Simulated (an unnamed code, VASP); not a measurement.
AlGaN2: VASP beside the unnamed code

POSCAR

```
AlGaN2
1.0
    3.2012969537      0.0000000000      0.0000000000
    0.0000000000      3.1456596842      0.0000000000
    0.0000000000      0.0000000000      4.3683202229
Al Ga N
1 1 2
Direct
    0.5000000000      0.5000000000      0.4988884499
    0.0000000000      0.0000000000     -0.0013568447
    0.5000000000      0.0000000000      0.7399991328
    0.0000000000      0.5000000000      0.2624692620
```

Contents of INCAR.step1:

```
SYSTEM = AlGaN2
ALGO     = Normal         ! electronic algorithm
EDIFF    = 1E-4           ! SCF threshold, eV
ENCUT    = 520            ! plane-wave cutoff, eV
GGA      = PE             ! functional
ISMEAR   = 0              ! smearing method
LASPH    = .True.         ! aspherical terms in the spheres
LCHARG   = .False.        ! write CHGCAR
LREAL    = .False.        ! projectors in reciprocal space
LWAVE    = .True.         ! write WAVECAR
NBANDS   = 21             ! bands
NELM     = 80             ! most SCF steps
PREC     = Accurate       ! precision mode
SIGMA    = 0.02           ! smearing width, eV
```

File INCAR.step2:

```
SYSTEM = AlGaN2
ALGO     = Normal         ! electronic algorithm
EDIFF    = 1E-6           ! SCF threshold, eV
ENCUT    = 520            ! plane-wave cutoff, eV
ISIF     = 2              ! what is computed and relaxed
ISMEAR   = 0              ! smearing method
ISTART   = 1            
LASPH    = .True.         ! aspherical terms in the spheres
LCHARG   = .False.        ! write CHGCAR
LMIXTAU  = .True.       
LREAL    = .False.        ! projectors in reciprocal space
LWAVE    = .False.        ! write WAVECAR
METAGGA  = R2SCAN         ! meta-GGA
NBANDS   = 21             ! bands
NELM     = 80             ! most SCF steps
PREC     = Accurate       ! precision mode
SIGMA    = 0.02           ! smearing width, eV
```

File KPOINTS:

```
k-points
0
Gamma
  8 8 6
  0 0 0
```

Input for the unnamed code:

```yaml
crystal:
  lattice:
    - [3.2012969537, 0.0, 0.0]
    - [0.0, 3.1456596842, 0.0]
    - [0.0, 0.0, 4.3683202229]
  atoms:
    - { symbol: Al, position: [0.5, 0.5, 0.4988884499] }
    - { symbol: Ga, position: [0.0, 0.0, -0.0013568447] }
    - { symbol: "N", position: [0.5, 0.0, 0.7399991328] }
    - { symbol: "N", position: [0.0, 0.5, 0.262469262] }
basis:
  ecutwfc: 500
kpoints:
  mp_grid: { grid: [8, 8, 6] }
  band_path: { path: [VBM, CBM], npoints: 2 }
hamiltonian:
  xc: r2scan
scf:
  occupations: { method: gaussian, width: 0.02 }
output:
  forces: true
  stress: true
  eigenvalues: true
checkpoint:
  read: start.run
  write: ck
  compress: false
  write_wavefunctions: false
  write_every: 100000
```

Alike in both runs: task single point; functional r2SCAN; k mesh 8 × 8 × 6; occupations gaussian, width 0.02 eV; no spin polarisation.

|  | VASP | unnamed code |
| --- | --- | --- |
| version | VASP 6.6.1 | unnamed code |
| potentials or method | VASP PAW PBE potentials, release 64 (Al, Ga_d, N), cutoff 520 eV | scalar-relativistic, plane waves, PAW |
| valence electrons in the cell | 26 | 26 |

|  | VASP | unnamed code | unnamed code less VASP |
| --- | --- | --- | --- |
| gap on the k mesh at the Fermi level (eV) | 3.26 | 3.25 | -0.008 |
| least direct gap on the mesh (eV) | 3.26 | 3.25 | -0.008 |
| pressure (GPa) | -1.7 | -2.0 | -0.31 |
| traceless stress, the component that is largest in VASP (GPa) | -4.08 | -4.02 | +0.055 |
| rms of the force components (eV/Å) | 0.037 | 0.001 | -0.0361 |

VASP's potentials were made for PBE, not for r2SCAN. Atom by atom the forces differ by 0.036 eV/Å (rms over components). With one functional, cell and mesh, what is left measures potentials, basis and numerics.

Run times:

- unnamed code: 51 s of wall time on 1 thread of an Intel Xeon at 2.5 GHz (Skylake/Cascade Lake), started by `dft run input.yaml --threads 1 --pin off --max-ram 2560MiB --backend cpu --events-out ev --progress --plain --runs-dir out`.

Each run was timed once on a host shared with other jobs, which can slow it. A run may also have computed things that aren't shown. The unnamed code was a development build.
